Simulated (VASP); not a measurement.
Here is a VASP 6.6.1 calculation.

File INCAR:

```
SYSTEM = AlN
PREC = Accurate
ENCUT = 520
EDIFF = 1E-6
ISMEAR = 0
SIGMA = 0.03
LREAL = .False.
LASPH = .True.
NELM = 120
ALGO = Normal
ISIF = 2
LWAVE = .False.
LCHARG = .False.
LDIPOL = .True.
IDIPOL = 3
DIPOL = 0.5 0.5 0.500
GGA = PE
NBANDS = 46
GGA_COMPAT = .False.
NELMDL = -8
```

File KPOINTS:

```
Automatic mesh
0
Gamma
  6 6 1
  0 0 0
```

POSCAR

```
AlN
1.0
    5.0135238002      0.0000000000      0.0000000000
    0.0000000000      5.4229394291      0.0000000000
    0.0000000000      0.0000000000     18.6964033189
Al N
8 8
Direct
   -0.0155621799      0.6349989505      0.3855870112
    0.4844378201      0.3650010495      0.3855870112
    0.0063010177      0.1630907545      0.4547236402
    0.5063010177      0.8369092455      0.4547236402
    0.0063010302      0.6630907835      0.5452763488
    0.5063010302      0.3369092165      0.5452763488
   -0.0155622068      0.1349989601      0.6144129901
    0.4844377932      0.8650010399      0.6144129901
    0.6302216812      0.6672938220      0.3749925221
    0.1302216812      0.3327061780      0.3749925221
    0.6250395074      0.1678879332      0.4580352190
    0.1250395074      0.8321120668      0.4580352190
    0.6250395061      0.6678879035      0.5419647896
    0.1250395061      0.3321120965      0.5419647896
    0.6302216441      0.1672938210      0.6250074790
    0.1302216441      0.8327061790      0.6250074790
```

Potentials or basis: VASP PAW PBE potentials, release 64 (Al, N).

Command:

```sh
$ cat potpaw_PBE.64/Al/POTCAR potpaw_PBE.64/N/POTCAR > POTCAR
$ mpirun -np 1 vasp_std > vasp.out
```

(1) Predict the largest force.

(2) Estimate the band gap on the k mesh.

Results:

(1) 0.007 eV/Å.

(2) 2.76 eV.

Run time: the PBE single point behind this (16 atoms in its input) took 24 min (wall time) on one MPI rank of virtual AMD Turin. The host was shared, so the time is rough.
